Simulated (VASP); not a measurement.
# CsI (Fm-3m) in VASP: a series of runs

Runs on CsI. Level: LDA. Tasks: single point.

All numbers are computed with VASP 6.6.1; they aren't measurements. Logs are shortened: lines on timing, memory, paths and dates and some standing lists are left out, and cuts for length are marked.

## 1. The cell of the first run

Symmetry: Fm-3m, No. 225, cubic system. The conventional cell has a = 7.810 Å, b = 7.810 Å, c = 7.810 Å, α = 90.00°, β = 90.00°, γ = 90.00°. Within 5.1 Å of Cs (site symmetry m-3m) lie 6 I at 3.91 Å. I (site symmetry m-3m) has 6 Cs at 3.91 Å within 5.1 Å.

## 2. Single point, LDA

File INCAR:

```
SYSTEM = CsI
PREC = Accurate
ENCUT = 500
EDIFF = 1E-6
ISMEAR = 0
SIGMA = 0.05
LREAL = .FALSE.
LASPH = .TRUE.
NELM = 120
ALGO = Normal
ISIF = 2
LWAVE = .FALSE.
LCHARG = .FALSE.
GGA = CA
NBANDS = 15
GGA_COMPAT = .FALSE.
```

File KPOINTS:

```
Automatic mesh
0
G
  6 6 6
  0 0 0
```

File POSCAR:

```
CsI
1.0
    0.0000000000      3.9050812520      3.9050812520
    3.9050812520      0.0000000000      3.9050812520
    3.9050812520      3.9050812520      0.0000000000
Cs I
1 1
Direct
    0.0000000000      0.0000000000      0.0000000000
    0.5000000000      0.5000000000      0.5000000000
```

Potentials or basis: VASP PAW LDA potentials, release 64 (Cs_sv, I).

Command:

```console
cat potpaw_LDA.64/Cs_sv/POTCAR potpaw_LDA.64/I/POTCAR > POTCAR
mpirun -np 1 vasp_std > vasp.out
```

OUTCAR:

```text
SYSTEM = CsI
   PREC = Accurate
   ENCUT = 500
   EDIFF = 1E-6
   ISMEAR = 0
   LREAL = .FALSE.
   LASPH = .TRUE.
   NELM = 120
   ISIF = 2
   GGA = CA

 ion  position               nearest neighbor table
   1  0.000  0.000  0.000-
   2  0.500  0.500  0.500-

  LATTYP: Found a face centered cubic cell.
 ALAT       =     7.8101625040

  Lattice vectors:

 A1 = (   0.0000000000,   3.9050812520,   3.9050812520)
 A2 = (   3.9050812520,   0.0000000000,   3.9050812520)
 A3 = (   3.9050812520,   3.9050812520,   0.0000000000)

Analysis of symmetry for initial positions (statically):
=====================================================================
 Subroutine PRICEL returns:
 Original cell was already a primitive cell.

 Routine SETGRP: Setting up the symmetry group for a
 face centered cubic supercell.

 Subroutine GETGRP returns: Found 48 space group operations
 (whereof 48 operations were pure point group operations)
 out of a pool of 48 trial point group operations.

The static configuration has the point symmetry O_h .

Analysis of symmetry for dynamics (positions and initial velocities):
=====================================================================
 Subroutine PRICEL returns:
 Original cell was already a primitive cell.

 Routine SETGRP: Setting up the symmetry group for a
 face centered cubic supercell.

 Subroutine GETGRP returns: Found 48 space group operations
 (whereof 48 operations were pure point group operations)
 out of a pool of 48 trial point group operations.

The dynamic configuration has the point symmetry O_h .

 Subroutine INISYM returns: Found 48 space group operations
 (whereof 48 operations are pure point group operations),
 and found     1 'primitive' translations

----------------------------------------------------------------------------------------

                                     Primitive cell

  volume of cell :     119.1023

  direct lattice vectors                    reciprocal lattice vectors
     0.000000000  3.905081252  3.905081252    -0.128038309  0.128038309  0.128038309
     3.905081252  0.000000000  3.905081252     0.128038309 -0.128038309  0.128038309
     3.905081252  3.905081252  0.000000000     0.128038309  0.128038309 -0.128038309

  length of vectors
     5.522618869  5.522618869  5.522618869     0.221768856  0.221768856  0.221768856

  position of ions in fractional coordinates (direct lattice)
     0.000000000  0.000000000  0.000000000
     0.500000000  0.500000000  0.500000000

  ion indices of the primitive-cell ions
   primitive index   ion index
                 1           1
                 2           2

----------------------------------------------------------------------------------------

 KPOINTS: Automatic mesh

Automatic generation of k-mesh.
 Grid dimensions read from file:
 generate k-points for:    6    6    6

 Generating k-lattice:

  Cartesian coordinates                     Fractional coordinates (reciprocal lattice)
    -0.021339718  0.021339718  0.021339718     0.166666667  0.000000000  0.000000000
     0.021339718 -0.021339718  0.021339718     0.000000000  0.166666667  0.000000000
     0.021339718  0.021339718 -0.021339718     0.000000000  0.000000000  0.166666667

  Length of vectors
     0.036961476  0.036961476  0.036961476

  Shift w.r.t. Gamma in fractional coordinates (k-lattice)
     0.000000000  0.000000000  0.000000000

 Subroutine IBZKPT returns following result:
 ===========================================

 Found     16 irreducible k-points:

 Following reciprocal coordinates:
            Coordinates               Weight
  0.000000  0.000000  0.000000      1.000000
  0.166667  0.000000  0.000000      8.000000
  0.333333  0.000000  0.000000      8.000000
  0.500000  0.000000  0.000000      4.000000
  0.166667  0.166667  0.000000      6.000000
  0.333333  0.166667  0.000000     24.000000
[... 8 lines left out ...]
 -0.333333  0.333333  0.166667     24.000000
 -0.333333  0.500000  0.166667     12.000000
   k-points           NKPTS =     16   k-points in BZ     NKDIM =     16   number of bands    NBANDS=     15
   number of dos      NEDOS =    301   number of ions     NIONS =      2
   total plane-waves  NPLWV =  64000
   dimension x,y,z NGX =    40 NGY =   40 NGZ =   40
   dimension x,y,z NGXF=    80 NGYF=   80 NGZF=   80
   ions per type =               1   1
   NGX,Y,Z   is equivalent  to a cutoff of  12.04, 12.04, 12.04 a.u.
   NGXF,Y,Z  is equivalent  to a cutoff of  24.08, 24.08, 24.08 a.u.
 SYSTEM =  CsI
   PREC   = accura    normal or accurate (medium, high low for compatibility)
   ISTART =      0    job   : 0-new  1-cont  2-samecut
   ICHARG =      2    charge: 1-file 2-atom 10-const
   ISPIN  =      1    spin polarized calculation?
   LNONCOLLINEAR =      F non collinear calculations
   LSORBIT =      F    spin-orbit coupling
   LASPH  =      T    aspherical Exc in radial PAW
   ENCUT  =  500.0 eV  36.75 Ry    6.06 a.u.  10.07 10.07 10.07*2*pi/ulx,y,z
   NELM   =    120;   NELMIN=  2; NELMDL= -5     # of ELM steps
   EDIFF  = 0.1E-05   stopping-criterion for ELM
   LREAL  =      F    real-space projection
   EDIFFG = 0.1E-04   stopping-criterion for IOM
   NSW    =      0    number of steps for IOM
   IBRION =     -1    ionic relax: 0-MD 1-quasi-New 2-CG
   NFREE  =      0    steps in history (QN), initial steepest desc. (CG)
   ISIF   =      2    stress and relaxation
   ISYM   =      2    0-nonsym 1-usesym 2-fastsym
   POTIM  = 0.5000    time-step for ionic-motion
   TEBEG  =    0.0;   TEEND  =   0.0 temperature during run
   PSTRESS=    0.0 pullay stress
   NELECT =      16.0000    total number of electrons
   NUPDOWN=      -1.0000    fix difference up-down
   EMIN   =  10.00;   EMAX   =-10.00  energy-range for DOS
   EFERMI =   0.00;   METHOD = LEGACY
   ISMEAR =     0;   SIGMA  =   0.05  broadening in eV -4-tet -1-fermi 0-gaus
   EFERMI_NEDOS =   21; number of points for ismear=-14 and -15
   IALGO  =     38    algorithm
   IMIX   =      4    mixing-type and parameters
     AMIX     =   0.40;   BMIX     =  1.00
     AMIX_MAG =   1.60;   BMIX_MAG =  1.00
  volume/ion in A,a.u.               =      59.55       401.87
  Fermi-wavevector in a.u.,A,eV,Ry     =   0.838445  1.584432  9.564767  0.702991
  Thomas-Fermi vector in A             =   1.952501
   LORBIT       =      0    0 simple, 1 ext, 2 COOP (PROOUT), +10 PAW based schemes
   GGA     = CA    functional components
   LHFCALC =     F    Hartree Fock is set to
   AEXX    =    0.0000 exact exchange contribution
   IVDW    =     0    specifies the selected vdW correction
   LEPSILON=     F    determine dielectric tensor
   LRPA    =     F    only Hartree local field effects (RPA)
 non-spin polarized calculation
 Gauss-broadening in eV      SIGMA  =   0.05
  energy-cutoff  :      500.00
  volume of cell :      119.10
 maximum number of plane-waves:      3044
   NGX = 21   NGY = 21   NGZ = 21

 number of electron      15.9999997 magnetization

 Free energy of the ion-electron system (eV)
  ---------------------------------------------------
  ext. energy  EPLUGINS =         0.00000000
  ---------------------------------------------------
  free energy    TOTEN  =        -6.04755291 eV

  energy without entropy =       -6.04755291  energy(sigma->0) =       -6.04755291

 E-fermi :  -0.6977     XC(G=0):  -7.0977

 val. band max:       -0.9322121477   @ k =   0.0000   0.0000   0.0000
 cond. band min:       2.6123598562   @ k =   0.0000   0.0000   0.0000
 fundamental gap:      3.5445720039
 Fermi energy:        -0.6977488436

 k-point     1 :       0.0000    0.0000    0.0000
  band No.  band energies     occupation
      1     -20.8433      2.00000
      2     -11.1849      2.00000
      3      -7.6387      2.00000
      4      -7.6387      2.00000
      5      -7.6387      2.00000
      6      -0.9322      2.00000
      7      -0.9322      2.00000
      8      -0.9322      2.00000
      9       2.6124      0.00000
     10       4.5372      0.00000
     11       4.5372      0.00000
     12       4.5372      0.00000
     13       5.1400      0.00000
     14       5.1400      0.00000
     15       7.5221      0.00000

 k-point     2 :       0.1667    0.0000    0.0000
  band No.  band energies     occupation
      1     -20.8414      2.00000
      2     -11.1942      2.00000
      3      -7.6398      2.00000
      4      -7.6398      2.00000
      5      -7.6300      2.00000
      6      -1.1882      2.00000
      7      -1.0256      2.00000
      8      -1.0256      2.00000
      9       3.1557      0.00000
     10       4.4905      0.00000
     11       4.7959      0.00000
     12       4.7959      0.00000
     13       5.5112      0.00000
     14       5.5112      0.00000
     15       8.2678      0.00000

 k-point     3 :       0.3333    0.0000    0.0000
  band No.  band energies     occupation
      1     -20.8375      2.00000
      2     -11.2127      2.00000
      3      -7.6419      2.00000
      4      -7.6419      2.00000
      5      -7.6126      2.00000
      6      -1.5899      2.00000
      7      -1.1971      2.00000
      8      -1.1971      2.00000
      9       4.1823      0.00000
     10       4.7564      0.00000
     11       5.5164      0.00000
     12       5.5164      0.00000
     13       6.4461      0.00000
     14       6.4461      0.00000
     15       8.0811      0.00000

 k-point     4 :       0.5000    0.0000    0.0000
  band No.  band energies     occupation
      1     -20.8356      2.00000
      2     -11.2219      2.00000
      3      -7.6429      2.00000
      4      -7.6429      2.00000
      5      -7.6040      2.00000
      6      -1.7577      2.00000
      7      -1.2766      2.00000
      8      -1.2766      2.00000
      9       4.6346      0.00000
     10       5.1541      0.00000
     11       6.2385      0.00000
     12       6.2385      0.00000
     13       7.1028      0.00000
     14       7.1028      0.00000
     15       7.6193      0.00000
[... 163 lines left out ...]
 k-point    14 :       0.5000    0.3333    0.1667
  band No.  band energies     occupation
      1     -20.8351      2.00000
      2     -11.1901      2.00000
      3      -7.7133      2.00000
      4      -7.6907      2.00000
      5      -7.6353      2.00000
      6      -1.4923      2.00000
      7      -1.2201      2.00000
      8      -1.0908      2.00000
      9       4.0694      0.00000
     10       4.5694      0.00000
     11       5.8443      0.00000
     12       6.2667      0.00000
     13       6.4876      0.00000
     14       6.7947      0.00000
     15       7.5153      0.00000

 k-point    15 :      -0.3333    0.3333    0.1667
  band No.  band energies     occupation
      1     -20.8339      2.00000
      2     -11.1860      2.00000
      3      -7.7303      2.00000
      4      -7.7240      2.00000
      5      -7.6239      2.00000
      6      -1.4664      2.00000
      7      -1.2039      2.00000
      8      -1.1949      2.00000
      9       4.5627      0.00000
     10       4.6840      0.00000
     11       5.7801      0.00000
     12       5.8277      0.00000
     13       6.8134      0.00000
     14       7.5697      0.00000
     15       7.6190      0.00000

 k-point    16 :      -0.3333    0.5000    0.1667
  band No.  band energies     occupation
      1     -20.8333      2.00000
      2     -11.1687      2.00000
      3      -7.7839      2.00000
      4      -7.7327      2.00000
      5      -7.6443      2.00000
      6      -1.2945      2.00000
      7      -1.2123      2.00000
      8      -1.1103      2.00000
      9       3.8838      0.00000
     10       5.2363      0.00000
     11       5.3211      0.00000
     12       5.9161      0.00000
     13       6.7097      0.00000
     14       7.2826      0.00000
     15       7.9700      0.00000

------------------------ aborting loop because EDIFF is reached ----------------------------------------

  FORCE on cell =-STRESS in cart. coord.  units (eV):
  Direction    XX          YY          ZZ          XY          YZ          ZX
  --------------------------------------------------------------------------------------
  -------------------------------------------------------------------------------------
  Total       -0.9312381     -0.9312381     -0.9312381     -0.0000000      0.0000000     -0.0000000
  in kB      -12.5271165    -12.5271165    -12.5271165     -0.0000000      0.0000000     -0.0000000
  external PRESSURE =     -12.5271165 kB  Pullay stress =       0.0000000 kB

 VOLUME and BASIS-vectors are now :
 -----------------------------------------------------------------------------
  energy-cutoff  :      500.00
  volume of cell :      119.10
      direct lattice vectors                 reciprocal lattice vectors
     0.000000000  3.905081252  3.905081252    -0.128038309  0.128038309  0.128038309
     3.905081252  0.000000000  3.905081252     0.128038309 -0.128038309  0.128038309
     3.905081252  3.905081252  0.000000000     0.128038309  0.128038309 -0.128038309

 POSITION                                       TOTAL-FORCE (eV/Angst)
 -----------------------------------------------------------------------------------
      0.00000      0.00000      0.00000        -0.000000     -0.000000     -0.000000
      3.90508      3.90508      3.90508         0.000000      0.000000      0.000000
 -----------------------------------------------------------------------------------
    total drift:                                0.000000     -0.000000     -0.000000

  FREE ENERGIE OF THE ION-ELECTRON SYSTEM (eV)
  ---------------------------------------------------
  free  energy   TOTEN  =        -6.0475529074 eV

  energy  without entropy=       -6.0475529074  energy(sigma->0) =       -6.04755291
```

Run time: 27 s. Hardware: 1 thread of AMD EPYC 7R43 (Zen 3), shared host; peak memory 0.16 GiB.

Results:

```yaml
Free_energy: -6.0476 eV
Pressure: -1.3 GPa
Band_gap_on_the_k_mesh: 3.54 eV
```

Levels at points of the mesh, in eV from the valence-band top:
```tsv
k point	band 6	band 7	band 8	band 9	band 10	band 11
(0.00, 0.00, 0.00)	0.00	0.00	0.00	3.54	5.47	5.47
(0.50, 0.00, 0.00)	-0.83	-0.34	-0.34	5.57	6.09	7.17
(0.50, 0.50, 0.00)	-0.31	-0.10	-0.10	4.23	5.59	6.87
```

Caveat: spin-orbit coupling is left out, which moves the levels of the heavy elements.

## 3. Single point, LDA

File INCAR:

```
SYSTEM = CsI
ALGO = Normal ; EDIFF = 1E-6
ENCUT = 500 ; GGA_COMPAT = .False.
ISIF = 2 ; ISMEAR = 0
LASPH = .True. ; LCHARG = .False.
LREAL = .False. ; LWAVE = .False.
NBANDS = 15 ; NELM = 120
PREC = Accurate ; SIGMA = 0.05
```

File KPOINTS:

```
k-points
0
Gamma
  6 6 6
  0 0 0
```

POSCAR is that of step 2.

Potentials or basis: VASP PAW LDA potentials, release 64 (Cs_sv, I).

Command:

```console
cat potpaw_LDA.64/Cs_sv/POTCAR potpaw_LDA.64/I/POTCAR > POTCAR
mpirun -np 1 vasp_std > vasp.out
```

Wall time 24 s (1 thread of AMD EPYC 7R43 (Zen 3), shared host); peak memory 0.16 GiB.

Results (log left out):

| Item | Value |
| --- | --- |
| Free energy | -6.0476 eV |
| Pressure | -1.3 GPa |
| Band gap on the k mesh | 3.54 eV |

Levels at points of the mesh, in eV from the valence-band top:
```csv
k point,band 4,band 5,band 6,band 7,band 8,band 9,band 10,band 11,band 12,band 13
"(0.00, 0.00, 0.00)",-6.71,-6.71,0.00,0.00,0.00,3.54,5.47,5.47,5.47,6.07
"(0.50, 0.00, 0.00)",-6.71,-6.67,-0.83,-0.34,-0.34,5.57,6.09,7.17,7.17,8.04
"(0.50, 0.50, 0.00)",-6.77,-6.77,-0.31,-0.10,-0.10,4.23,5.59,6.87,7.19,7.53
```

Caveat: spin-orbit coupling is left out, which moves the levels of the heavy elements.
